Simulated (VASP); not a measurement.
# Si8HO17 in VASP: single point with PBE+D3(BJ)

Aim: the single point of Si8HO17 with PBE+D3(BJ).

All numbers are computed with VASP 6.6.1; they aren't measurements. Logs are shortened: lines on timing, memory, paths and dates and some standing lists are left out, and cuts for length are marked.

### 1 The cell of the first run

The cell holds a slab with vacuum, 26 atoms: a = 5.893 Å, b = 5.329 Å, c = 16.750 Å, α = 90.00°, β = 90.00°, γ = 90.00°.

### 2 Single point, PBE+D3(BJ), collinear spin

File INCAR:

```
SYSTEM = Si8HO17
PREC = Accurate
ENCUT = 520
EDIFF = 1E-6
ISMEAR = -1
SIGMA = 0.02
LREAL = Auto
LASPH = .TRUE.
NELM = 150
ALGO = Normal
ISIF = 2
LWAVE = .FALSE.
LCHARG = .FALSE.
ISPIN = 2
MAGMOM = 0 0 0 0 0 0 0 0 0 0 0 0 0 0 0 0 0 0 0 0 0 0 0 0 1 0
LORBIT = 11
GGA = PE
IVDW = 12
NBANDS = 90
```

File KPOINTS:

```
regular mesh
0
G
  2 2 1
  0 0 0
```

File POSCAR:

```
Si8HO17
1.0
    5.8926040000      0.0000000000      0.0000000000
    0.0000000000      5.3290000000      0.0000000000
    0.0000000000      0.0000000000     16.7500280000
Si O H
8 17 1
Direct
    0.0000000000      0.0000000000      0.0597013927
    0.4999996606      0.2499906174      0.0597013927
    0.4817055414     -0.0038844061      0.2422921323
    0.0068899929      0.2580221430      0.2453249630
    0.0000000000      0.5000000000      0.0597013927
    0.4999996606      0.7500093826      0.0597013927
    0.5297657878      0.5015199850      0.2708771591
   -0.0064657323      0.7351473072      0.2426921316
    0.0277466465      0.0035278664      0.1699161339
    0.1939040872      0.2499906174      0.0597013927
    0.5077890861     -0.0200412835      0.1320236599
    0.8060952340      0.2499906174      0.0597013927
    0.4770217038     -0.0434978420      0.3667456556
    0.6961777849      0.2386376431      0.2433906379
    1.0102324880      0.0020829424      0.2968233844
    0.3338082790      0.2672546444      0.2485846591
   -0.0104877233      0.5100394070      0.1648236051
    0.1939040872      0.7500093826      0.0597013927
    0.5040046811      0.5005066617      0.1114326495
    0.8060952340      0.7500093826      0.0597013927
    0.5418147902      0.5483580409      0.3684650557
    0.6964323413      0.7637455433      0.2470264527
    0.9830288952      0.5054043911      0.3065009802
    0.3128837438      0.7389003565      0.2428951164
    0.5519291641      0.0648902233      0.4215694445
    0.5258286489      0.4089134922      0.4171813922
```

Potentials or basis: VASP PAW PBE potentials, release 64 (Si, O, H).

Launch:

```console
> cat potpaw_PBE.64/Si/POTCAR potpaw_PBE.64/O/POTCAR potpaw_PBE.64/H/POTCAR > POTCAR
> mpirun -np 1 vasp_std > vasp.out
```

OUTCAR:

```text
SYSTEM = Si8HO17
   PREC = Accurate
   ENCUT = 520
   EDIFF = 1E-6
   ISMEAR = -1
   LREAL = Auto
   LASPH = .TRUE.
   NELM = 150
   ISIF = 2
   ISPIN = 2
   LORBIT = 11
   GGA = PE
   IVDW = 12
 IVDW          = 12

 ion  position               nearest neighbor table
   1  0.000  0.000  0.060-  10 1.76  18 1.76  12 1.76  20 1.76   9 1.85   5 2.66   5 2.66
   2  0.500  0.250  0.060-  19 1.59  10 1.80  12 1.80  11 1.88   6 2.66   6 2.66
   3  0.482  0.996  0.242-  16 1.69  24 1.69  22 1.77  14 1.81  11 1.86  13 2.10   7 2.69   7 2.75
                             4 3.13
   4  0.007  0.258  0.245-  15 1.61  23 1.68  14 1.83   9 1.86  17 1.91  16 1.93   8 2.54   8 2.79
                             7 3.13   3 3.13
   5  0.000  0.500  0.060-  10 1.76  18 1.76  12 1.76  20 1.76  17 1.76   1 2.66   1 2.66
   6  0.500  0.750  0.060-  19 1.59  11 1.72  18 1.80  20 1.80   2 2.66   2 2.66
   7  0.530  0.502  0.271-  21 1.66  16 1.74  22 1.75  14 1.77  24 1.86   3 2.69   3 2.75   8 3.04
                             4 3.13
   8  0.994  0.735  0.243-  23 1.63  15 1.69  22 1.76  17 1.77  24 1.88   9 1.89   4 2.54   4 2.79
                             7 3.04
   9  0.028  0.004  0.170-   1 1.85   4 1.86   8 1.89
  10  0.194  0.250  0.060-   1 1.76   5 1.76   2 1.80
  11  0.508  0.980  0.132-   6 1.72   3 1.86   2 1.88
  12  0.806  0.250  0.060-   1 1.76   5 1.76   2 1.80
  13  0.477  0.957  0.367-  25 1.17   3 2.10
  14  0.696  0.239  0.243-   7 1.77   3 1.81   4 1.83
  15  0.010  0.002  0.297-   4 1.61   8 1.69
  16  0.334  0.267  0.249-   3 1.69   7 1.74   4 1.93
  17  0.990  0.510  0.165-   5 1.76   8 1.77   4 1.91
  18  0.194  0.750  0.060-   1 1.76   5 1.76   6 1.80
  19  0.504  0.501  0.111-   6 1.59   2 1.59
  20  0.806  0.750  0.060-   1 1.76   5 1.76   6 1.80
  21  0.542  0.548  0.368-  26 1.11   7 1.66
  22  0.696  0.764  0.247-   7 1.75   8 1.76   3 1.77
  23  0.983  0.505  0.307-   8 1.63   4 1.68
  24  0.313  0.739  0.243-   3 1.69   7 1.86   8 1.88
  25  0.552  0.065  0.422-  13 1.17
  26  0.526  0.409  0.417-  21 1.11

  LATTYP: Found a simple orthorhombic cell.
 ALAT       =     5.3290000000
 B/A-ratio  =     1.1057616814
 C/A-ratio  =     3.1431840871

  Lattice vectors:

 A1 = (   0.0000000000,  -5.3290000000,   0.0000000000)
 A2 = (   5.8926040000,   0.0000000000,   0.0000000000)
 A3 = (   0.0000000000,   0.0000000000,  16.7500280000)

Analysis of symmetry for initial positions (statically):
=====================================================================
 Subroutine PRICEL returns:
 Original cell was already a primitive cell.

 Routine SETGRP: Setting up the symmetry group for a
 simple orthorhombic supercell.

 Subroutine GETGRP returns: Found  1 space group operations
 (whereof  1 operations were pure point group operations)
 out of a pool of  8 trial point group operations.

The static configuration has the point symmetry C_1 .

[... 198 lines left out ...]

  energy without entropy =     -177.13444047  energy(sigma->0) =     -177.13985402

 E-fermi :   0.5258     XC(G=0):  -5.7335

 val. band max:        0.5091225269   @ k =   0.5000   0.5000   0.0000
 cond. band min:       0.5483076838   @ k =   0.5000   0.0000   0.0000
 fundamental gap:      0.0391851570
 Fermi energy:         0.5258164419

 spin component 1

 k-point     1 :       0.0000    0.0000    0.0000
  band No.  band energies     occupation
      1     -28.3175      1.00000
      2     -23.6984      1.00000
      3     -22.1860      1.00000
      4     -21.7874      1.00000
      5     -21.5697      1.00000
      6     -21.2652      1.00000
[... 317 lines left out ...]
     78       6.4110      0.00000
     79       6.6010      0.00000
 Fermi energy:         0.5258164419

 spin component 2

 k-point     1 :       0.0000    0.0000    0.0000
  band No.  band energies     occupation
      1     -27.3214      1.00000
      2     -23.7044      1.00000
      3     -22.1923      1.00000
      4     -21.7713      1.00000
      5     -21.5752      1.00000
      6     -21.2352      1.00000
[... 317 lines left out ...]
     78       6.4972      0.00000
     79       6.8449      0.00000
 [bands above 79 left out]

------------------------ aborting loop because EDIFF is reached ----------------------------------------

 Edisp (eV)   -3.91446

 E8    (eV) :    -1.3887

  FORCE on cell =-STRESS in cart. coord.  units (eV):
  Direction    XX          YY          ZZ          XY          YZ          ZX
  --------------------------------------------------------------------------------------
  -------------------------------------------------------------------------------------
  Total      24.11323     8.21620     6.58293     0.31208     2.13110     1.52753
  in kB      73.45096    25.02725    20.05217     0.95062     6.49152     4.65299
  external pressure =       39.51 kB  Pullay stress =        0.00 kB

 VOLUME and BASIS-vectors are now :
 -----------------------------------------------------------------------------
  energy-cutoff  :      520.00
  volume of cell :      525.98
      direct lattice vectors                 reciprocal lattice vectors
     5.892604000  0.000000000  0.000000000     0.169704260  0.000000000  0.000000000
     0.000000000  5.329000000  0.000000000     0.000000000  0.187652468  0.000000000
     0.000000000  0.000000000 16.750028000     0.000000000  0.000000000  0.059701393

 POSITION                                       TOTAL-FORCE (eV/Angst)
 -----------------------------------------------------------------------------------
      0.00000      0.00000      1.00000         0.291218     -0.061197      6.373101
      2.94630      1.33220      1.00000         0.084100     -4.070660     -0.715616
      2.83850      5.30830      4.05840         2.220535      0.080814     -1.917869
      0.04060      1.37500      4.10920        -0.489158     -0.982341     -0.035918
      0.00000      2.66450      1.00000        -0.017516      0.220140      5.499124
      2.94630      3.99680      1.00000        -0.055073      3.482821     -0.959060
[... 18 lines left out ...]
      3.25230      0.34580      7.06130         2.525905      3.180978      5.222806
      3.09850      2.17910      6.98780         0.287932      2.447044     -3.532152
 -----------------------------------------------------------------------------------
    total drift:                                0.015700      0.010289      0.000095

  FREE ENERGIE OF THE ION-ELECTRON SYSTEM (eV)
  ---------------------------------------------------
  free  energy   TOTEN  =      -181.0597228169 eV

  energy  without entropy=     -181.0488957265  energy(sigma->0) =     -181.05430927

 total charge

# of ion       s       p       d       tot
------------------------------------------
    1        0.628   0.842   0.000   1.470
    2        0.694   0.854   0.000   1.548
    3        0.607   0.854   0.000   1.460
    4        0.611   0.885   0.000   1.496
    5        0.624   0.855   0.000   1.479
    6        0.691   0.895   0.000   1.586
[... 18 lines left out ...]
   25        1.611   3.395   0.000   5.006
   26        0.473   0.062   0.000   0.535
--------------------------------------------------
tot         32.220  68.441   0.000 100.662

 magnetization (x)

# of ion       s       p       d       tot
------------------------------------------
    1       -0.015  -0.016   0.000  -0.030
    2        0.006   0.009   0.000   0.015
    3        0.001   0.004   0.000   0.005
    4       -0.000  -0.000   0.000  -0.000
    5       -0.013  -0.012   0.000  -0.024
    6        0.007   0.012   0.000   0.019
[... 18 lines left out ...]
   25        0.009   0.695   0.000   0.704
   26        0.000   0.002   0.000   0.002
--------------------------------------------------
tot          0.010   1.507   0.000   1.518
```

OSZICAR:

```text
N       E                     dE             d eps       ncg     rms          rms(c)
DAV:   1     0.118334854784E+04    0.11833E+04   -0.64349E+04  1440   0.130E+03
DAV:   2    -0.521100585439E+02   -0.12355E+04   -0.11858E+04  1940   0.329E+02
DAV:   3    -0.197186334561E+03   -0.14508E+03   -0.14390E+03  1688   0.118E+02
[... 28 lines left out ...]
DAV:  32    -0.177145255443E+03   -0.15886E-04   -0.11399E-06  1152   0.226E-03    0.100E-03
DAV:  33    -0.177145261511E+03   -0.60671E-05   -0.36725E-07  1144   0.142E-03    0.773E-04
DAV:  34    -0.177145264470E+03   -0.29595E-05   -0.11391E-07  1078   0.897E-04    0.661E-04
DAV:  35    -0.177145266794E+03   -0.23235E-05   -0.10973E-07  1080   0.696E-04    0.269E-04
DAV:  36    -0.177145267565E+03   -0.77119E-06   -0.47041E-08  1104   0.521E-04
   1 F= -.18105972E+03 E0= -.18105431E+03  d E =-.108271E-01  mag=     1.8486
```

Run time: 11 min. Hardware: 1 thread of Intel Xeon 6975P-C (Granite Rapids), shared host; peak memory 0.85 GiB.

What came out:

| Quantity | Value |
| --- | --- |
| Free energy | -181.0597 eV |
| Largest force | 6.616 eV/Å |
| Net moment | 1.85 μB per cell |
| Site moments | Si -0.03, +0.01, -0.00, -0.02, +0.02, +0.00 (each value once); O +0.00, -0.00, +0.68, +0.01, +0.02, +0.08, +0.70 (each value once); H +0.00 μB |
| Valence electrons inside the program's atomic spheres | Si 1.47, 1.55, 1.46, 1.50, 1.48, 1.59, 1.49, 1.52; O 5.14, 5.20, 5.17, 5.04, 5.19, 5.25, 5.22, 5.30, 5.11, 5.24, 5.01 (each value once); H 0.54 |
| Dispersion energy per atom | -0.151 eV |

Forces on the atoms (eV/Å):
```
Si   0.291 -0.061  6.373
Si   0.084 -4.071 -0.716
Si   2.221  0.081 -1.918
Si  -0.489 -0.982 -0.036
Si  -0.018  0.220  5.499
Si  -0.055  3.483 -0.959
Si  -0.502  0.076  0.710
Si   1.260  3.681  0.450
O   -0.940  0.103 -3.837
O   -1.193  0.231 -2.465
O   -0.544  2.089 -0.711
O    1.493 -0.282 -2.425
O   -2.782 -2.285 -4.719
O   -0.078  1.008  0.003
O    0.557 -0.897  3.590
O   -2.582 -0.079 -0.161
O    0.587 -1.053 -0.069
O   -1.271 -0.152 -2.811
O   -0.167 -0.670  2.356
O    1.572  0.335 -2.771
O   -0.462 -3.441  2.866
O   -1.493 -0.980 -0.663
O    0.954 -1.324  0.329
O    0.742 -0.657  0.392
O    2.526  3.181  5.223
H    0.288  2.447 -3.532
```

Caveat: the k points lie up to 0.59 Å⁻¹ apart; the standard files for N, O and F lose accuracy on very short bonds; the atoms stand as in a frame of molecular dynamics; there is no dipole correction, which matters where the two faces differ.
